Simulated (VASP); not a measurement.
# Sn (Fd-3m) in VASP: further runs, part 2 of 2

VASP 6.6.1.

## 4. Single point, r2SCAN

Input file POSCAR:

```
Sn
1.0
    0.0000000000      3.2840539893      3.2840539893
    3.2840539893      0.0000000000      3.2840539893
    3.2840539893      3.2840539893      0.0000000000
Sn
2
Direct
    0.5000000000      0.5000000000      0.5000000000
    0.7500000000      0.7500000000      0.7500000000
```

Input file INCAR.step1:

```
PREC = Accurate
ENCUT = 520
ISMEAR = -1
SIGMA = 0.6
LREAL = F
LASPH = T
NELM = 60
NBANDS = 21
GGA = PE
ALGO = Normal
EDIFF = 1E-4
LWAVE = T
LCHARG = F
```

Input file INCAR.step2:

```
PREC = Accurate
ENCUT = 520
EDIFF = 1E-7
ISMEAR = -1
SIGMA = 0.6
LREAL = F
LASPH = T
NELM = 60
ALGO = Normal
ISIF = 2
LWAVE = F
LCHARG = F
METAGGA = R2SCAN
LMIXTAU = T
NBANDS = 21
ISTART = 1
```

Input file KPOINTS:

```
regular mesh
0
Gamma
  8 8 8
```

Potentials or basis: VASP PAW PBE potentials, release 64 (Sn_d).

Command:

```
$ cat potpaw_PBE.64/Sn_d/POTCAR > POTCAR
$ cp INCAR.step1 INCAR
$ mpirun -np 1 vasp_std > vasp.out
$ cp INCAR.step2 INCAR
$ mpirun -np 1 vasp_std > vasp.out
```

OUTCAR:

```text
PREC = Accurate
   ENCUT = 520
   EDIFF = 1E-7
   ISMEAR = -1
   LREAL = F
   LASPH = T
   NELM = 60
   ISIF = 2
   METAGGA = R2SCAN
   ISTART = 1

 ion  position               nearest neighbor table
   1  0.500  0.500  0.500-   2 2.84   2 2.84   2 2.84   2 2.84
   2  0.750  0.750  0.750-   1 2.84   1 2.84   1 2.84   1 2.84

  LATTYP: Found a face centered cubic cell.
 ALAT       =     6.5681079786

  Lattice vectors:

 A1 = (   0.0000000000,   3.2840539893,   3.2840539893)
 A2 = (   3.2840539893,   0.0000000000,   3.2840539893)
 A3 = (   3.2840539893,   3.2840539893,   0.0000000000)

Analysis of symmetry for initial positions (statically):
=====================================================================
 Subroutine PRICEL returns:
 Original cell was already a primitive cell.

 Routine SETGRP: Setting up the symmetry group for a
 face centered cubic supercell.

 Subroutine GETGRP returns: Found 48 space group operations
 (whereof 24 operations were pure point group operations)
 out of a pool of 48 trial point group operations.

The static configuration has the point symmetry T_d .
[... 153 lines left out ...]

 Free energy of the ion-electron system (eV)
  ---------------------------------------------------
  ext. energy  EPLUGINS =         0.00000000
  ---------------------------------------------------
  free energy    TOTEN  =       -49.78098803 eV

  energy without entropy =      -48.92460785  energy(sigma->0) =      -49.35279794

 E-fermi :   5.1972     XC(G=0):  -9.4405

 val. band max:        5.1709334471   @ k =   0.0000   0.0000   0.0000
 cond. band min:       5.2344168336   @ k =   0.5000   0.0000   0.0000
 fundamental gap:      0.0634833865
 Fermi energy:         5.1971831257

 k-point     1 :       0.0000    0.0000    0.0000
  band No.  band energies     occupation
      1     -17.1689      2.00000
      2     -17.1689      2.00000
      3     -17.1689      2.00000
      4     -17.1060      2.00000
      5     -17.1060      2.00000
      6     -16.8117      2.00000
[... 565 lines left out ...]
     20      14.1189      0.00000
     21      14.5793      0.00000

 [... further k-points ...]
[... 5 lines left out ...]
  --------------------------------------------------------------------------------------
  -------------------------------------------------------------------------------------
  Total        0.6044690      0.6044690      0.6044690      0.0000000      0.0000000      0.0000000
  in kB       13.6717380     13.6717380     13.6717380      0.0000000      0.0000000      0.0000000
  external PRESSURE =      13.6717380 kB  Pullay stress =       0.0000000 kB

 VOLUME and BASIS-vectors are now :
 -----------------------------------------------------------------------------
  energy-cutoff  :      520.00
  volume of cell :       70.84
      direct lattice vectors                 reciprocal lattice vectors
     0.000000000  3.284053989  3.284053989    -0.152250847  0.152250847  0.152250847
     3.284053989  0.000000000  3.284053989     0.152250847 -0.152250847  0.152250847
     3.284053989  3.284053989  0.000000000     0.152250847  0.152250847 -0.152250847

 POSITION                                       TOTAL-FORCE (eV/Angst)
 -----------------------------------------------------------------------------------
      3.28405      3.28405      3.28405        -0.000000     -0.000000     -0.000000
      4.92608      4.92608      4.92608         0.000000      0.000000      0.000000
 -----------------------------------------------------------------------------------
    total drift:                                0.000000      0.000000      0.000000

  FREE ENERGIE OF THE ION-ELECTRON SYSTEM (eV)
  ---------------------------------------------------
  free  energy   TOTEN  =       -49.7809880280 eV

  energy  without entropy=      -48.9246078490  energy(sigma->0) =      -49.35279794
```

OUTCAR.step1:

```text
PREC = Accurate
   ENCUT = 520
   ISMEAR = -1
   LREAL = F
   LASPH = T
   NELM = 60
[... 796 lines left out ...]
 -----------------------------------------------------------------------------------
      3.28405      3.28405      3.28405        -0.000000     -0.000000     -0.000000
      4.92608      4.92608      4.92608         0.000000      0.000000      0.000000
 -----------------------------------------------------------------------------------
    total drift:                                0.000000      0.000000      0.000000

  FREE ENERGIE OF THE ION-ELECTRON SYSTEM (eV)
  ---------------------------------------------------
  free  energy   TOTEN  =        -8.0283203664 eV

  energy  without entropy=       -7.0393020642  energy(sigma->0) =       -7.53381122
```

Wall time 1.8 min (1 thread of Intel Xeon 8481C, shared host); peak memory 0.23 GiB.

What came out:

```
Free energy            : -49.7810 eV
Pressure               : 1.4 GPa
Band gap on the k mesh : zero (filled and empty bands touch)
```

Levels at points of the mesh, in eV from the Fermi level:
| k point | band 10 | band 11 | band 12 | band 13 | band 14 | band 15 | band 16 | band 17 | band 18 | band 19 |
| --- | --- | --- | --- | --- | --- | --- | --- | --- | --- | --- |
| (0.00, 0.00, 0.00) | -21.99 | -10.92 | -0.66 | -0.03 | -0.03 | -0.03 | 2.20 | 2.20 | 2.20 | 5.35 |
| (0.50, 0.00, 0.00) | -21.95 | -9.27 | -6.48 | -1.24 | -1.24 | 0.04 | 3.33 | 3.33 | 5.95 | 8.73 |
| (0.50, 0.50, 0.00) | -21.93 | -7.77 | -7.77 | -2.58 | -2.58 | 0.94 | 0.94 | 7.89 | 7.89 | 9.55 |

Caveat: so wide a smearing shifts energies and pressures; the PAW data sets were made with another functional, which shifts forces and pressure a little; spin-orbit coupling is left out, which moves the levels of the heavy elements.

## 5. Overview

```csv
smearing,gap on the mesh (eV),pressure (GPa)
gaussian 1 eV,none,0.4
methfessel-paxton 0.03 eV,none,-0.1
fermi-dirac 0.6 eV,none,1.4
```

Alike in all rows: task single point; level r2SCAN; potentials or basis VASP PAW PBE potentials, release 64 (Sn_d); no spin polarisation; cell as given; k mesh 8 × 8 × 8; cutoff (eV) 520.

Caveats: the PAW data sets were made with another functional, which shifts forces and pressure a little; spin-orbit coupling is left out, which moves the levels of the heavy elements; so wide a smearing shifts energies and pressures (at least some runs).

Absolute energies hang on the potentials; compare differences alone.

The gap in the log of VASP goes by the Fermi energy; the results here count the filled bands.